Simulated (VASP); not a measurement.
## ZrF6: relaxation of cell and atoms with PBEsol

ZrF6:

```
CELL_PARAMETERS angstrom
5.57744 0.00000 0.00000
2.78872 4.83020 0.00000
2.78872 1.61007 4.55396
ATOMIC_POSITIONS crystal
Zr 0.00000 0.00000 0.00000
F 0.74553 0.25447 0.25447
F 0.25447 0.74553 0.74553
F 0.25447 0.74553 0.25447
F 0.74553 0.25447 0.74553
F 0.25447 0.25447 0.74553
F 0.74553 0.74553 0.25447
```

```yaml
Program: VASP 6.6.1
Task: relaxation of cell and atoms
Functional: PBEsol
Potentials_or_basis: VASP PAW PBE potentials, release 64 (Zr_sv, F)
Cutoff: 600 eV
k_mesh: 6 × 6 × 6
Occupations: gaussian, width 0.02 eV
Spin: no spin polarisation
Dipole_correction: no
Further_INCAR_settings: ALGO = Normal; EDIFF = 1e-07; IBRION = 2; EDIFFG = -0.03; NSW = 80; ISIF = 3
```

* Relaxed volume: 17.34 Å³/atom
* Relaxed cell: a = 5.558 Å, b = 5.558 Å, c = 5.558 Å, α = 60.00°, β = 60.00°, γ = 60.00°
* Space group after relaxing (to 0.1 Å): Fm-3m (No. 225)
* Energy gained by relaxing: 0.4 meV/atom
* Ionic steps: 5
* Pressure after relaxing: -0.2 GPa
* Band gap on the k mesh: zero (bands 27 and 28 overlap by 0.22 eV)

Step by step:
```tsv
step	energy change (eV)	largest force (eV/Å)	pressure (GPa)	volume (Å³)
1	0.0000	0.0695	-0.01	122.68
2	-0.0007	0.0016	-0.34	122.67
3	-0.0007	0.0020	-0.35	122.67
4	-0.0014	0.0016	-0.32	122.35
5	-0.0030	0.0015	-0.25	121.39
```

Final structure:
```
Zr F
1.0
     5.55773    0.00000    0.00000
     2.77887    4.81314    0.00000
     2.77887    1.60438    4.53787
Zr F
1 6
Direct
  0.00000 0.00000 0.00000
  0.74427 0.25573 0.25573
  0.25573 0.74427 0.74427
  0.25573 0.74427 0.25573
  0.74427 0.25573 0.74427
  0.25573 0.25573 0.74427
  0.74427 0.74427 0.25573
```

Levels at points of the mesh, in eV from the Fermi level:
| k point | band 24 | band 25 | band 26 | band 27 | band 28 | band 29 | band 30 | band 31 |
| --- | --- | --- | --- | --- | --- | --- | --- | --- |
| (0.00, 0.00, 0.00) | -0.04 | -0.04 | 0.17 | 0.17 | 0.17 | 7.23 | 7.23 | 7.23 |
| (0.50, 0.00, 0.00) | -0.20 | -0.17 | -0.09 | -0.02 | -0.02 | 7.27 | 7.33 | 7.33 |
| (0.50, 0.50, 0.00) | -0.54 | -0.36 | -0.10 | -0.10 | 0.17 | 7.24 | 7.40 | 7.40 |

Wall time 5.4 min on 1 thread of Intel Xeon 8481C (shared host), peak memory 0.37 GiB.

Caveat: the PAW data sets were made with another functional, which shifts forces and pressure a little.
